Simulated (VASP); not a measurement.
# SnO (P4/nmm) in VASP: single point with PBE

Aim: the single point of SnO with PBE.

All numbers are computed with VASP 6.6.1; they aren't measurements. Logs are shortened: lines on timing, memory, paths and dates and some standing lists are left out, and cuts for length are marked.

## (1) The cell of the first run

The structure is tetragonal, space group P4/nmm (No. 129). Conventional cell: a = 3.773 Å, b = 3.773 Å, c = 5.234 Å, α = 90.00°, β = 90.00°, γ = 90.00°. Sn (site symmetry 4mm) has 4 O at 2.24 Å within 3.0 Å. O (site symmetry -4m2) has 4 Sn at 2.24 Å and 4 O at 2.67 Å within 3.0 Å.

## (2) Single point, PBE (strained)

Contents of INCAR:

```
SYSTEM = SnO
PREC = Accurate ; ENCUT = 520
EDIFF = 1E-7 ; ISMEAR = 0
SIGMA = 0.1 ; LREAL = .False.
LASPH = .True. ; NELM = 100
ALGO = Normal ; ISIF = 2
LWAVE = .False. ; LCHARG = .False.
GGA = PE ; NBANDS = 28
```

Contents of KPOINTS:

```
regular mesh
0
Gamma
  12 12 10
  0 0 0
```

Contents of POSCAR:

```
SnO
1.0
    3.7725725200      0.0000000000      0.0000000000
    0.0000000000      3.7725725200      0.0000000000
    0.0000000000      0.0000000000      5.2338093600
Sn O
2 2
Direct
    0.0000000000      0.5000000000      0.2297269630
    0.5000000000      0.0000000000      0.7702730370
    0.0000000000      0.0000000000      0.0000000000
    0.5000000000      0.5000000000      0.0000000000
```

Potentials or basis: VASP PAW PBE potentials, release 64 (Sn_d, O).

Launch:

```console
$ cat potpaw_PBE.64/Sn_d/POTCAR potpaw_PBE.64/O/POTCAR > POTCAR
$ mpirun -np 1 vasp_std > vasp.out
```

OUTCAR:

```text
SYSTEM = SnO
   PREC = Accurate
   ENCUT = 520
   EDIFF = 1E-7
   ISMEAR = 0
   LREAL = .False.
   LASPH = .True.
   NELM = 100
   ISIF = 2
   GGA = PE

 ion  position               nearest neighbor table
   1  0.000  0.500  0.230-   3 2.24   4 2.24   3 2.24   4 2.24   2 3.59   2 3.59   2 3.59   2 3.59

   2  0.500  0.000  0.770-   3 2.24   4 2.24   4 2.24   3 2.24   1 3.59   1 3.59   1 3.59   1 3.59

   3  0.000  0.000  0.000-   1 2.24   2 2.24   1 2.24   2 2.24
   4  0.500  0.500  0.000-   1 2.24   2 2.24   2 2.24   1 2.24

  LATTYP: Found a simple tetragonal cell.
 ALAT       =     3.7725725200
 C/A-ratio  =     1.3873316768

  Lattice vectors:

 A1 = (   3.7725725200,   0.0000000000,   0.0000000000)
 A2 = (   0.0000000000,   3.7725725200,   0.0000000000)
 A3 = (   0.0000000000,   0.0000000000,   5.2338093600)

Analysis of symmetry for initial positions (statically):
=====================================================================
 Subroutine PRICEL returns:
 Original cell was already a primitive cell.

 Routine SETGRP: Setting up the symmetry group for a
 simple tetragonal supercell.

 Subroutine GETGRP returns: Found 16 space group operations
 (whereof  8 operations were pure point group operations)
 out of a pool of 16 trial point group operations.

The static configuration has the point symmetry D_2d.
 The point group associated with its full space group is D_4h.

Analysis of symmetry for dynamics (positions and initial velocities):
=====================================================================
 Subroutine PRICEL returns:
 Original cell was already a primitive cell.

 Routine SETGRP: Setting up the symmetry group for a
 simple tetragonal supercell.

 Subroutine GETGRP returns: Found 16 space group operations
 (whereof  8 operations were pure point group operations)
 out of a pool of 16 trial point group operations.

The dynamic configuration has the point symmetry D_2d.
 The point group associated with its full space group is D_4h.

 Subroutine INISYM returns: Found 16 space group operations
 (whereof  8 operations are pure point group operations),
 and found     1 'primitive' translations

----------------------------------------------------------------------------------------

                                     Primitive cell

  volume of cell :      74.4892

  direct lattice vectors                    reciprocal lattice vectors
     3.772572520  0.000000000  0.000000000     0.265071114  0.000000000  0.000000000
     0.000000000  3.772572520  0.000000000     0.000000000  0.265071114  0.000000000
     0.000000000  0.000000000  5.233809360     0.000000000  0.000000000  0.191065423

  length of vectors
     3.772572520  3.772572520  5.233809360     0.265071114  0.265071114  0.191065423

  position of ions in fractional coordinates (direct lattice)
     0.000000000  0.500000000  0.229726963
     0.500000000  0.000000000  0.770273037
     0.000000000  0.000000000  0.000000000
     0.500000000  0.500000000  0.000000000

  ion indices of the primitive-cell ions
   primitive index   ion index
                 1           1
                 2           2
                 3           3
                 4           4

----------------------------------------------------------------------------------------

 KPOINTS: regular mesh

Automatic generation of k-mesh.
 Grid dimensions read from file:
 generate k-points for:   12   12   10

 Generating k-lattice:

  Cartesian coordinates                     Fractional coordinates (reciprocal lattice)
     0.022089259  0.000000000  0.000000000     0.083333333  0.000000000  0.000000000
     0.000000000  0.022089259  0.000000000     0.000000000  0.083333333  0.000000000
     0.000000000  0.000000000  0.019106542     0.000000000  0.000000000  0.100000000

  Length of vectors
     0.022089259  0.022089259  0.019106542

  Shift w.r.t. Gamma in fractional coordinates (k-lattice)
     0.000000000  0.000000000  0.000000000

 Subroutine IBZKPT returns following result:
 ===========================================

 Found    168 irreducible k-points:

 Following reciprocal coordinates:
            Coordinates               Weight
  0.000000  0.000000  0.000000      1.000000
  0.083333  0.000000  0.000000      4.000000
  0.166667  0.000000  0.000000      4.000000
  0.250000  0.000000  0.000000      4.000000
  0.333333  0.000000  0.000000      4.000000
  0.416667  0.000000  0.000000      4.000000
[... 16 lines left out ...]
  0.333333  0.333333  0.000000      4.000000
  0.416667  0.333333  0.000000      8.000000
 [... further k-points ...]
   k-points           NKPTS =    168   k-points in BZ     NKDIM =    168   number of bands    NBANDS=     28
   number of dos      NEDOS =    301   number of ions     NIONS =      4
   total plane-waves  NPLWV =  31360
   dimension x,y,z NGX =    28 NGY =   28 NGZ =   40
   dimension x,y,z NGXF=    56 NGYF=   56 NGZF=   80
   ions per type =               2   2
   NGX,Y,Z   is equivalent  to a cutoff of  12.34, 12.34, 12.71 a.u.
   NGXF,Y,Z  is equivalent  to a cutoff of  24.68, 24.68, 25.41 a.u.
 SYSTEM =  SnO
   PREC   = accura    normal or accurate (medium, high low for compatibility)
   ISTART =      0    job   : 0-new  1-cont  2-samecut
   ICHARG =      2    charge: 1-file 2-atom 10-const
   ISPIN  =      1    spin polarized calculation?
   LNONCOLLINEAR =      F non collinear calculations
   LSORBIT =      F    spin-orbit coupling
   LASPH  =      T    aspherical Exc in radial PAW
   ENCUT  =  520.0 eV  38.22 Ry    6.18 a.u.   7.01  7.01  9.73*2*pi/ulx,y,z
   NELM   =    100;   NELMIN=  2; NELMDL= -5     # of ELM steps
   EDIFF  = 0.1E-06   stopping-criterion for ELM
   LREAL  =      F    real-space projection
   EDIFFG = 0.1E-05   stopping-criterion for IOM
   NSW    =      0    number of steps for IOM
   IBRION =     -1    ionic relax: 0-MD 1-quasi-New 2-CG
   NFREE  =      0    steps in history (QN), initial steepest desc. (CG)
   ISIF   =      2    stress and relaxation
   ISYM   =      2    0-nonsym 1-usesym 2-fastsym
   POTIM  = 0.5000    time-step for ionic-motion
   TEBEG  =    0.0;   TEEND  =   0.0 temperature during run
   PSTRESS=    0.0 pullay stress
   NELECT =      40.0000    total number of electrons
   NUPDOWN=      -1.0000    fix difference up-down
   EMIN   =  10.00;   EMAX   =-10.00  energy-range for DOS
   EFERMI =   0.00;   METHOD = LEGACY
   ISMEAR =     0;   SIGMA  =   0.10  broadening in eV -4-tet -1-fermi 0-gaus
   EFERMI_NEDOS =   21; number of points for ismear=-14 and -15
   IALGO  =     38    algorithm
   IMIX   =      4    mixing-type and parameters
     AMIX     =   0.40;   BMIX     =  1.00
     AMIX_MAG =   1.60;   BMIX_MAG =  1.00
  volume/ion in A,a.u.               =      18.62       125.67
  Fermi-wavevector in a.u.,A,eV,Ry     =   1.330650  2.514564 24.090871  1.770629
  Thomas-Fermi vector in A             =   2.459721
   LORBIT       =      0    0 simple, 1 ext, 2 COOP (PROOUT), +10 PAW based schemes
   GGA     = PE    functional components
   LHFCALC =     F    Hartree Fock is set to
   AEXX    =    0.0000 exact exchange contribution
   IVDW    =     0    specifies the selected vdW correction
   LEPSILON=     F    determine dielectric tensor
   LRPA    =     F    only Hartree local field effects (RPA)
 non-spin polarized calculation
 Gauss-broadening in eV      SIGMA  =   0.10
  energy-cutoff  :      520.00
  volume of cell :       74.49
 maximum number of plane-waves:      2036
   NGX = 15   NGY = 15   NGZ = 19

 number of electron      40.0000009 magnetization

 Free energy of the ion-electron system (eV)
  ---------------------------------------------------
  ext. energy  EPLUGINS =         0.00000000
  ---------------------------------------------------
  free energy    TOTEN  =       -22.67625168 eV

  energy without entropy =      -22.67621771  energy(sigma->0) =      -22.67623470

 E-fermi :   6.6745     XC(G=0):  -9.9006

 val. band max:        6.5280224435   @ k =   0.0000   0.0000   0.0000
 cond. band min:       6.8028722169   @ k =   0.5000   0.5000   0.0000
 fundamental gap:      0.2748497734
 Fermi energy:         6.6745117304

 k-point     1 :       0.0000    0.0000    0.0000
  band No.  band energies     occupation
      1     -15.4296      2.00000
      2     -15.0649      2.00000
      3     -15.0271      2.00000
      4     -15.0271      2.00000
      5     -15.0051      2.00000
      6     -14.9758      2.00000
[... 20 lines left out ...]
     27      13.4137      0.00000
     28      13.8858      0.00000

 k-point     2 :       0.0833    0.0000    0.0000
  band No.  band energies     occupation
      1     -15.4263      2.00000
      2     -15.0627      2.00000
      3     -15.0270      2.00000
      4     -15.0263      2.00000
      5     -15.0061      2.00000
      6     -14.9735      2.00000
[... 20 lines left out ...]
     27      13.5837      0.00000
     28      14.5129      0.00000

 k-point     3 :       0.1667    0.0000    0.0000
  band No.  band energies     occupation
      1     -15.4169      2.00000
      2     -15.0673      2.00000
      3     -15.0261      2.00000
      4     -15.0242      2.00000
      5     -15.0111      2.00000
      6     -15.0089      2.00000
[... 20 lines left out ...]
     27      13.7493      0.00000
     28      15.8307      0.00000

 k-point     4 :       0.2500    0.0000    0.0000
  band No.  band energies     occupation
      1     -15.4021      2.00000
      2     -15.1240      2.00000
      3     -15.0240      2.00000
      4     -15.0236      2.00000
      5     -15.0218      2.00000
      6     -15.0125      2.00000
[... 20 lines left out ...]
     27      13.9753      0.00000
     28      17.1317      0.00000

 k-point     5 :       0.3333    0.0000    0.0000
  band No.  band energies     occupation
      1     -15.3820      2.00000
      2     -15.1989      2.00000
      3     -15.0204      2.00000
      4     -15.0204      2.00000
      5     -15.0173      2.00000
      6     -15.0160      2.00000
[... 20 lines left out ...]
     27      14.2812      0.00000
     28      17.1488      0.00000

 k-point     6 :       0.4167    0.0000    0.0000
  band No.  band energies     occupation
      1     -15.3545      2.00000
      2     -15.2646      2.00000
      3     -15.0200      2.00000
      4     -15.0186      2.00000
      5     -15.0162      2.00000
      6     -15.0132      2.00000
[... 463 lines left out ...]
      5     -15.0149      2.00000
      6     -15.0098      2.00000
[... 20 lines left out ...]
     27      13.8449      0.00000
     28      14.3400      0.00000

 k-point    22 :       0.5000    0.2500    0.0000
  band No.  band energies     occupation
      1     -15.3486      2.00000
      2     -15.3486      2.00000
      3     -15.0222      2.00000
      4     -15.0222      2.00000
      5     -15.0101      2.00000
      6     -15.0101      2.00000
[... 20 lines left out ...]
     27      14.0345      0.00000
     28      14.0345      0.00000

 k-point    23 :       0.3333    0.3333    0.0000
  band No.  band energies     occupation
      1     -15.3846      2.00000
      2     -15.3090      2.00000
      3     -15.0226      2.00000
      4     -15.0209      2.00000
      5     -15.0145      2.00000
      6     -15.0060      2.00000
[... 20 lines left out ...]
     27      13.5629      0.00000
     28      14.3082      0.00000

 k-point    24 :       0.4167    0.3333    0.0000
  band No.  band energies     occupation
      1     -15.3802      2.00000
      2     -15.3431      2.00000
      3     -15.0257      2.00000
      4     -15.0247      2.00000
      5     -15.0050      2.00000
      6     -14.9994      2.00000
[... 20 lines left out ...]
     27      13.7342      0.00000
     28      14.1449      0.00000

 [... further k-points ...]

------------------------ aborting loop because EDIFF is reached ----------------------------------------

  FORCE on cell =-STRESS in cart. coord.  units (eV):
  Direction    XX          YY          ZZ          XY          YZ          ZX
  --------------------------------------------------------------------------------------
  -------------------------------------------------------------------------------------
  Total        1.7237338      1.7237338     -0.3669459      0.0000000      0.0000000      0.0000000
  in kB       37.0755582     37.0755582     -7.8925888      0.0000000      0.0000000      0.0000000
  external PRESSURE =      22.0861759 kB  Pullay stress =       0.0000000 kB

 VOLUME and BASIS-vectors are now :
 -----------------------------------------------------------------------------
  energy-cutoff  :      520.00
  volume of cell :       74.49
      direct lattice vectors                 reciprocal lattice vectors
     3.772572520  0.000000000  0.000000000     0.265071114  0.000000000  0.000000000
     0.000000000  3.772572520  0.000000000     0.000000000  0.265071114  0.000000000
     0.000000000  0.000000000  5.233809360     0.000000000  0.000000000  0.191065423

 POSITION                                       TOTAL-FORCE (eV/Angst)
 -----------------------------------------------------------------------------------
      0.00000      1.88629      1.20235         0.000000      0.000000     -0.106531
      1.88629      0.00000      4.03146         0.000000      0.000000      0.106531
      0.00000      0.00000      0.00000         0.000000     -0.000000      0.000000
      1.88629      1.88629      0.00000        -0.000000      0.000000      0.000000
 -----------------------------------------------------------------------------------
    total drift:                                0.000000      0.000000      0.000000

  FREE ENERGIE OF THE ION-ELECTRON SYSTEM (eV)
  ---------------------------------------------------
  free  energy   TOTEN  =       -22.6762516794 eV

  energy  without entropy=      -22.6762177124  energy(sigma->0) =      -22.67623470
```

It took 2 min on 1 thread of AMD EPYC 9R45 (Zen 5), shared host; peak memory 0.35 GiB.

Results:

```yaml
Free_energy: -22.6763 eV
Pressure: 2.2 GPa
Largest_force: 0.107 eV/Å
Band_gap_on_the_k_mesh: 0.27 eV (least direct gap 2.00 eV)
```

Forces in eV/Å, atoms in the order of the input:
```
Sn   0.000  0.000 -0.107
Sn   0.000  0.000  0.107
O    0.000  0.000  0.000
O    0.000  0.000  0.000
```

Caveat: the cell differs from its parent crystal (strained); semilocal functionals underestimate gaps, and a narrow one can read as zero; spin-orbit coupling is left out, which moves the levels of the heavy elements. A k mesh can miss the band edges.
